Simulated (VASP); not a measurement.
# ZrSe2 (P-3m1) in VASP: single point with HSE06

Aim: the single point of ZrSe2 with HSE06.

Program: VASP 6.6.1. These are calculated values, not measurements. Logs are shortened: lines on timing, memory, paths and dates and some standing lists are left out, and cuts for length are marked.

**1. The cell of the first run**

It takes space group P-3m1 (No. 164, trigonal). The conventional cell has a = 3.679 Å, b = 3.679 Å, c = 6.001 Å, α = 90.00°, β = 90.00°, γ = 120.00°. Within 3.5 Å of Zr (site symmetry -3m) lie 6 Se at 2.66 Å. Se (site symmetry 3m) has 3 Zr at 2.66 Å and 9 Se at 3.51 to 3.68 Å within 3.7 Å.

**2. Single point, HSE06 (strain -2.9%)**

Contents of POSCAR:

```
ZrSe2
1.0
    3.6794933483      0.0000000000      0.0000000000
   -1.8397466741      3.1865347127      0.0000000000
    0.0000000000      0.0000000000      6.0014386942
Zr Se
1 2
Direct
    0.0000000000      0.0000000000      0.0000000000
    0.3333333333      0.6666666667      0.2673204903
    0.6666666667      0.3333333333      0.7326795097
```

Contents of INCAR.step1:

```
ALGO = Normal
EDIFF = 1E-5
ENCUT = 400
GGA = PE
GGA_COMPAT = False
ISIF = 2
ISMEAR = -1
LASPH = True
LCHARG = False
LREAL = False
LWAVE = True
NBANDS = 19
NELM = 120
PREC = Accurate
SIGMA = 0.02
```

Contents of INCAR.step2:

```
ALGO = Normal
EDIFF = 1E-6
ENCUT = 400
GGA = PE
GGA_COMPAT = False
HFSCREEN = 0.2079
ISIF = 2
ISMEAR = -1
ISTART = 1
LASPH = True
LCHARG = False
LHFCALC = True
LREAL = False
LWAVE = False
NBANDS = 19
NELM = 120
PREC = Accurate
PRECFOCK = Normal
SIGMA = 0.02
```

Contents of KPOINTS:

```
k-points
0
Gamma
  6 6 4
```

Potentials or basis: VASP PAW PBE potentials, release 64 (Zr_sv, Se).

Run with:

```bash
> cat potpaw_PBE.64/Zr_sv/POTCAR potpaw_PBE.64/Se/POTCAR > POTCAR
> cp INCAR.step1 INCAR
> mpirun -np 1 vasp_std > vasp.out
> cp INCAR.step2 INCAR
> mpirun -np 1 vasp_std > vasp.out
```

OUTCAR:

```text
EDIFF = 1E-6
   ENCUT = 400
   GGA = PE
   HFSCREEN = 0.2079
   ISIF = 2
   ISMEAR = -1
   ISTART = 1
   LASPH = True
   LHFCALC = True
   LREAL = False
   NELM = 120
   PREC = Accurate
   PRECFOCK = Normal

 ion  position               nearest neighbor table
   1  0.000  0.000  0.000-   2 2.66   3 2.66   2 2.66   3 2.66   3 2.66   2 2.66
   2  0.333  0.667  0.267-   1 2.66   1 2.66   1 2.66
   3  0.667  0.333  0.733-   1 2.66   1 2.66   1 2.66

  LATTYP: Found a hexagonal cell.
 ALAT       =     3.6794933483
 C/A-ratio  =     1.6310502904

  Lattice vectors:

 A1 = (   3.6794933483,   0.0000000000,   0.0000000000)
 A2 = (  -1.8397466741,   3.1865347127,   0.0000000000)
 A3 = (   0.0000000000,   0.0000000000,   6.0014386942)

Analysis of symmetry for initial positions (statically):
=====================================================================
 Subroutine PRICEL returns:
 Original cell was already a primitive cell.

 Routine SETGRP: Setting up the symmetry group for a
 hexagonal supercell.

 Subroutine GETGRP returns: Found 12 space group operations
 (whereof 12 operations were pure point group operations)
 out of a pool of 24 trial point group operations.

The static configuration has the point symmetry D_3d.

Analysis of symmetry for dynamics (positions and initial velocities):
=====================================================================
 Subroutine PRICEL returns:
 Original cell was already a primitive cell.

 Routine SETGRP: Setting up the symmetry group for a
 hexagonal supercell.

 Subroutine GETGRP returns: Found 12 space group operations
 (whereof 12 operations were pure point group operations)
 out of a pool of 24 trial point group operations.

The dynamic configuration has the point symmetry D_3d.

 Subroutine INISYM returns: Found 12 space group operations
 (whereof 12 operations are pure point group operations),
 and found     1 'primitive' translations

----------------------------------------------------------------------------------------

                                     Primitive cell

  volume of cell :      70.3659

  direct lattice vectors                    reciprocal lattice vectors
     3.679493348  0.000000000  0.000000000     0.271776548  0.156910263  0.000000000
    -1.839746674  3.186534713  0.000000000     0.000000000  0.313820526  0.000000000
     0.000000000  0.000000000  6.001438694     0.000000000  0.000000000  0.166626713

  length of vectors
     3.679493348  3.679493348  6.001438694     0.313820526  0.313820526  0.166626713

  position of ions in fractional coordinates (direct lattice)
     0.000000000  0.000000000  0.000000000
     0.333333333  0.666666667  0.267320490
     0.666666667  0.333333333  0.732679510

  ion indices of the primitive-cell ions
   primitive index   ion index
                 1           1
                 2           2
                 3           3

----------------------------------------------------------------------------------------

 KPOINTS: k-points

Automatic generation of k-mesh.
 Grid dimensions read from file:
 generate k-points for:    6    6    4

 Generating k-lattice:

  Cartesian coordinates                     Fractional coordinates (reciprocal lattice)
     0.045296091  0.026151711  0.000000000     0.166666667  0.000000000  0.000000000
     0.000000000  0.052303421  0.000000000     0.000000000  0.166666667  0.000000000
     0.000000000  0.000000000  0.041656678     0.000000000  0.000000000  0.250000000

  Length of vectors
     0.052303421  0.052303421  0.041656678

  Shift w.r.t. Gamma in fractional coordinates (k-lattice)
     0.000000000  0.000000000  0.000000000

 Subroutine IBZKPT returns following result:
 ===========================================

 Found     24 irreducible k-points:

 Following reciprocal coordinates:
            Coordinates               Weight
  0.000000  0.000000  0.000000      1.000000
  0.166667  0.000000  0.000000      6.000000
  0.333333  0.000000  0.000000      6.000000
  0.500000  0.000000  0.000000      3.000000
  0.166667  0.166667  0.000000      6.000000
  0.333333  0.166667  0.000000     12.000000
[... 16 lines left out ...]
  0.333333  0.166667  0.500000     12.000000
  0.333333  0.333333  0.500000      2.000000
   k-points           NKPTS =     24   k-points in BZ     NKDIM =    144   number of bands    NBANDS=     19
   number of dos      NEDOS =    301   number of ions     NIONS =      3
   total plane-waves  NPLWV =  23040
   dimension x,y,z NGX =    24 NGY =   24 NGZ =   40
   dimension x,y,z NGXF=    48 NGYF=   48 NGZF=   80
   ions per type =               1   2
   NGX,Y,Z   is equivalent  to a cutoff of  10.84, 10.84, 11.08 a.u.
   NGXF,Y,Z  is equivalent  to a cutoff of  21.69, 21.69, 22.16 a.u.
 SYSTEM =  unknown system
   PREC   = accura    normal or accurate (medium, high low for compatibility)
   ISTART =      1    job   : 0-new  1-cont  2-samecut
   ICHARG =      0    charge: 1-file 2-atom 10-const
   ISPIN  =      1    spin polarized calculation?
   LNONCOLLINEAR =      F non collinear calculations
   LSORBIT =      F    spin-orbit coupling
   LASPH  =      T    aspherical Exc in radial PAW
   ENCUT  =  400.0 eV  29.40 Ry    5.42 a.u.   6.00  6.00  9.79*2*pi/ulx,y,z
   NELM   =    120;   NELMIN=  2; NELMDL=  0     # of ELM steps
   EDIFF  = 0.1E-05   stopping-criterion for ELM
   LREAL  =      F    real-space projection
   EDIFFG = 0.1E-04   stopping-criterion for IOM
   NSW    =      0    number of steps for IOM
   IBRION =     -1    ionic relax: 0-MD 1-quasi-New 2-CG
   NFREE  =      0    steps in history (QN), initial steepest desc. (CG)
   ISIF   =      2    stress and relaxation
   ISYM   =      3    0-nonsym 1-usesym 2-fastsym
   POTIM  = 0.5000    time-step for ionic-motion
   TEBEG  =    0.0;   TEEND  =   0.0 temperature during run
   PSTRESS=    0.0 pullay stress
   NELECT =      24.0000    total number of electrons
   NUPDOWN=      -1.0000    fix difference up-down
   EMIN   =  10.00;   EMAX   =-10.00  energy-range for DOS
   EFERMI =   0.00;   METHOD = LEGACY
   ISMEAR =    -1;   SIGMA  =   0.02  broadening in eV -4-tet -1-fermi 0-gaus
   EFERMI_NEDOS =   21; number of points for ismear=-14 and -15
   IALGO  =     38    algorithm
   IMIX   =      1    mixing-type and parameters
     AMIX     =   0.40;   BMIX     =  1.00
     AMIX_MAG =   1.60;   BMIX_MAG =  1.00
  volume/ion in A,a.u.               =      23.46       158.28
  Fermi-wavevector in a.u.,A,eV,Ry     =   1.143821  2.161507 17.800848  1.308325
  Thomas-Fermi vector in A             =   2.280515
   LORBIT       =      0    0 simple, 1 ext, 2 COOP (PROOUT), +10 PAW based schemes
   GGA     = PE    functional components
   LHFCALC =     T    Hartree Fock is set to
   PRECFOCK=normal    Normal, Fast or Accurate (Low or Medium for compatibility)
   ENCUT4O =  -1.0   cutoff for four orbital integrals eV
   NKREDX  =     1    reduce k-point grid by
   NKREDY  =     1    reduce k-point grid by
   NKREDZ  =     1    reduce k-point grid by
   AEXX    =    0.2500 exact exchange contribution
   HFSCREEN=    0.2079 screening length (either q_TF or 0.3 A-1)
   HFSCREENC=   0.2079 screening length for correlation (either q_TF or 0.3 A-1)
   ENCUTFOCK=  -1.0 apply spherical cutoff to Coloumb kernel
   IVDW    =     0    specifies the selected vdW correction
   LEPSILON=     F    determine dielectric tensor
   LRPA    =     F    only Hartree local field effects (RPA)
 non-spin polarized calculation
  energy-cutoff  :      400.00
  volume of cell :       70.37
 maximum number of plane-waves:      1302
  NGX = 20; NGY = 20; NGZ = 30

 number of electron      23.9999995 magnetization

 Free energy of the ion-electron system (eV)
  ---------------------------------------------------
  ext. energy  EPLUGINS =         0.00000000
  ---------------------------------------------------
  free energy    TOTEN  =       -23.21697816 eV

  energy without entropy =      -23.21697810  energy(sigma->0) =      -23.21697813

 E-fermi :   5.2296     XC(G=0):  -8.2657

 val. band max:        4.9895674322   @ k =   0.0000   0.0000   0.0000
 cond. band min:       5.4885834322   @ k =   0.5000   0.0000   0.5000
 fundamental gap:      0.4990160000
 Fermi energy:         5.2296364691

 k-point     1 :       0.0000    0.0000    0.0000
  band No.  band energies     occupation
      1     -48.0698      2.00000
      2     -24.7672      2.00000
      3     -24.5929      2.00000
      4     -24.5929      2.00000
      5     -10.1100      2.00000
      6      -8.4122      2.00000
[... 11 lines left out ...]
     18      10.6632      0.00000
     19      10.8950      0.00000

 k-point     2 :       0.1667    0.0000    0.0000
  band No.  band energies     occupation
      1     -48.0645      2.00000
      2     -24.7496      2.00000
      3     -24.6681      2.00000
      4     -24.6091      2.00000
      5      -9.7979      2.00000
      6      -8.4349      2.00000
[... 11 lines left out ...]
     18      12.2156      0.00000
     19      12.7128      0.00000

 k-point     3 :       0.3333    0.0000    0.0000
  band No.  band energies     occupation
      1     -48.0538      2.00000
      2     -24.8161      2.00000
      3     -24.7135      2.00000
      4     -24.6410      2.00000
      5      -9.0941      2.00000
      6      -8.4735      2.00000
[... 11 lines left out ...]
     18      12.6433      0.00000
     19      13.1462      0.00000

 k-point     4 :       0.5000    0.0000    0.0000
  band No.  band energies     occupation
      1     -48.0485      2.00000
      2     -24.8879      2.00000
      3     -24.6957      2.00000
      4     -24.6568      2.00000
      5      -8.7280      2.00000
      6      -8.4381      2.00000
[... 407 lines left out ...]
     18      13.1805      0.00000
     19      13.7408      0.00000

 k-point    23 :       0.3333    0.1667    0.5000
  band No.  band energies     occupation
      1     -48.0485      2.00000
      2     -24.8490      2.00000
      3     -24.7003      2.00000
      4     -24.6926      2.00000
      5      -8.7936      2.00000
      6      -8.3574      2.00000
[... 11 lines left out ...]
     18      12.0351      0.00000
     19      13.2260      0.00000

 k-point    24 :       0.3333    0.3333    0.5000
  band No.  band energies     occupation
      1     -48.0458      2.00000
      2     -24.7952      2.00000
      3     -24.7952      2.00000
      4     -24.6881      2.00000
      5      -8.4777      2.00000
      6      -8.4777      2.00000
[... 11 lines left out ...]
     18      13.6044      0.00000
     19      13.6045      0.00000

------------------------ aborting loop because EDIFF is reached ----------------------------------------

  FORCE on cell =-STRESS in cart. coord.  units (eV):
  Direction    XX          YY          ZZ          XY          YZ          ZX
  --------------------------------------------------------------------------------------
  -------------------------------------------------------------------------------------
  Total        2.2689889      2.2689889      1.1771367      0.0000000      0.0000000      0.0000000
  in kB       51.6631524     51.6631524     26.8025070      0.0000000      0.0000000      0.0000000
  external PRESSURE =      43.3762706 kB  Pullay stress =       0.0000000 kB

 VOLUME and BASIS-vectors are now :
 -----------------------------------------------------------------------------
  energy-cutoff  :      400.00
  volume of cell :       70.37
      direct lattice vectors                 reciprocal lattice vectors
     3.679493348  0.000000000  0.000000000     0.271776548  0.156910263  0.000000000
    -1.839746674  3.186534713  0.000000000     0.000000000  0.313820526  0.000000000
     0.000000000  0.000000000  6.001438694     0.000000000  0.000000000  0.166626713

 POSITION                                       TOTAL-FORCE (eV/Angst)
 -----------------------------------------------------------------------------------
      0.00000      0.00000      0.00000         0.000000      0.000000      0.000000
     -0.00000      2.12436      1.60431        -0.000000      0.000000     -0.142009
      1.83975      1.06218      4.39713        -0.000000     -0.000000      0.142009
 -----------------------------------------------------------------------------------
    total drift:                               -0.000000     -0.000000     -0.000004

  FREE ENERGIE OF THE ION-ELECTRON SYSTEM (eV)
  ---------------------------------------------------
  free  energy   TOTEN  =       -23.2169781558 eV

  energy  without entropy=      -23.2169781016  energy(sigma->0) =      -23.21697813
```

It took 2 h on 1 thread of Oxide Virtual Turin-like, shared host; peak memory 0.25 GiB.

What came out:

* Free energy: -23.2170 eV
* Pressure: 4.3 GPa
* Largest force: 0.142 eV/Å
* Band gap on the k mesh: 0.50 eV (least direct gap 1.67 eV)

Forces on the atoms (eV/Å):
```
Zr   0.000  0.000  0.000
Se   0.000  0.000 -0.142
Se   0.000  0.000  0.142
```

Levels at points of the mesh, in eV from the valence-band top:
| k point | band 8 | band 9 | band 10 | band 11 | band 12 | band 13 | band 14 | band 15 | band 16 | band 17 |
| --- | --- | --- | --- | --- | --- | --- | --- | --- | --- | --- |
| (0.00, 0.00, 0.00) | -3.09 | -3.09 | -0.05 | -0.05 | 0.00 | 1.69 | 1.69 | 1.91 | 4.82 | 4.82 |
| (0.50, 0.00, 0.00) | -3.70 | -3.39 | -2.94 | -2.93 | -1.75 | 0.79 | 3.61 | 4.13 | 5.58 | 6.07 |
| (0.00, 0.00, 0.50) | -3.00 | -3.00 | -2.98 | -0.36 | -0.36 | 1.64 | 1.64 | 2.59 | 5.50 | 5.50 |
| (0.50, 0.00, 0.50) | -4.69 | -3.28 | -3.27 | -1.22 | -1.17 | 0.50 | 3.59 | 4.09 | 5.10 | 5.34 |

Caveat: the cell differs from its parent crystal (strain -2.9%); the cell stands under pressure; the PAW data sets were made with another functional, which shifts forces and pressure a little.
